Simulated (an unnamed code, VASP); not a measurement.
## Two plane-wave programs on GeSb4Te4

The input INCAR:

```
ALGO = Normal
EDIFF = 1E-6
EDIFFG = -0.01
ENCUT = 600
GGA = PE
IBRION = 2
ISIF = 3
ISMEAR = 0
LASPH = T
LCHARG = F
LREAL = F
LWAVE = F
NELM = 100
NSW = 100
PREC = Accurate
SIGMA = 0.01
```

The input KPOINTS:

```
k-points
0
Gamma
  12 12 2
```

POSCAR

```
GeSb4Te4
1.0
    4.3342494749      0.0000000000      0.0000000000
   -2.1671247374      3.7535701516      0.0000000000
    0.0000000000      0.0000000000     17.3673160000
Ge Sb Te
1 4 4
Direct
    0.0000000000      0.0000000000      0.0000000000
    0.3333333300      0.6666666700      0.5445200000
    0.6666666700      0.3333333300      0.4554800000
    0.6666666700      0.3333333300      0.7857900000
    0.3333333300      0.6666666700      0.2142100000
    0.3333333300      0.6666666700      0.9018000000
    0.6666666700      0.3333333300      0.0982000000
    0.0000000000      0.0000000000      0.6872210000
    0.0000000000      0.0000000000      0.3127790000
```

Input for the unnamed code:

```yaml
crystal:
  lattice:
    - [4.3342494749, 0.0, 0.0]
    - [-2.1671247374, 3.7535701516, 0.0]
    - [0.0, 0.0, 17.367316]
  atoms:
    - { symbol: Ge, position: [0.0, 0.0, 0.0] }
    - { symbol: Sb, position: [0.33333333, 0.66666667, 0.54452] }
    - { symbol: Sb, position: [0.66666667, 0.33333333, 0.45548] }
    - { symbol: Sb, position: [0.66666667, 0.33333333, 0.78579] }
    - { symbol: Sb, position: [0.33333333, 0.66666667, 0.21421] }
    - { symbol: Te, position: [0.33333333, 0.66666667, 0.9018] }
    - { symbol: Te, position: [0.66666667, 0.33333333, 0.0982] }
    - { symbol: Te, position: [0.0, 0.0, 0.687221] }
    - { symbol: Te, position: [0.0, 0.0, 0.312779] }
basis:
  ecutwfc: 420
kpoints:
  mp_grid: { grid: [12, 12, 2] }
hamiltonian:
  xc: pbe
scf:
  occupations: { method: gaussian, width: 0.01 }
output:
  forces: true
  stress: true
  eigenvalues: true
  write_density: true
  write_potential: true
  elf: true
  volumetric_format: npy
relax:
  adjacent_minimum: "off"
  f_tol: 0.005
  max_steps: 80
  cell: { stress_tol: 0.05 }
```

Alike in both runs: task relaxation of cell and atoms; functional PBE; k mesh 12 × 12 × 2; occupations gaussian, width 0.01 eV; no spin polarisation.

|  | VASP | unnamed code |
| --- | --- | --- |
| version | VASP 6.6.1 | unnamed code |
| potentials or method | VASP PAW PBE potentials, release 64 (Ge_d, Sb, Te) | scalar-relativistic, plane waves, PAW |
| plane-wave cutoff (eV) | 600 | 420 |
| valence electrons in the cell | 58 | 138 |

VASP gave:

| Quantity | Value |
| --- | --- |
| gap on the k mesh at the Fermi level, each at its own relaxed structure (eV) | 0.08 |
| relaxed volume (Å³/atom) | 31.74 |
| relaxed length of the cell vector where the two differ most in proportion (Å) | 17.571 |

Task: Which values does the unnamed code return?

Result: gap on the k mesh at the Fermi level, each at its own relaxed structure (eV): 0.08; relaxed volume (Å³/atom): 31.84; relaxed length of the cell vector where the two differ most in proportion (Å): 17.649.

VASP's potentials hold 58 valence electrons a cell and the unnamed code's 138, so a difference there can come from the potentials and not from the codes.

Spin-orbit coupling is off throughout.

Time and hardware:

- unnamed code: 9.0 min of wall time on 2 threads of an Intel Xeon at 2.5 GHz (Skylake/Cascade Lake), started by `dft run input.yaml --threads 2 --pin off --max-ram 5120MiB --backend cpu --events-out ev --progress --plain --runs-dir out`.

Each run was timed once on a host shared with other jobs, which can slow it. The unnamed code's time covers its whole relaxation, of 9 steps. The unnamed code was a development build. These times show the scale of the cost.
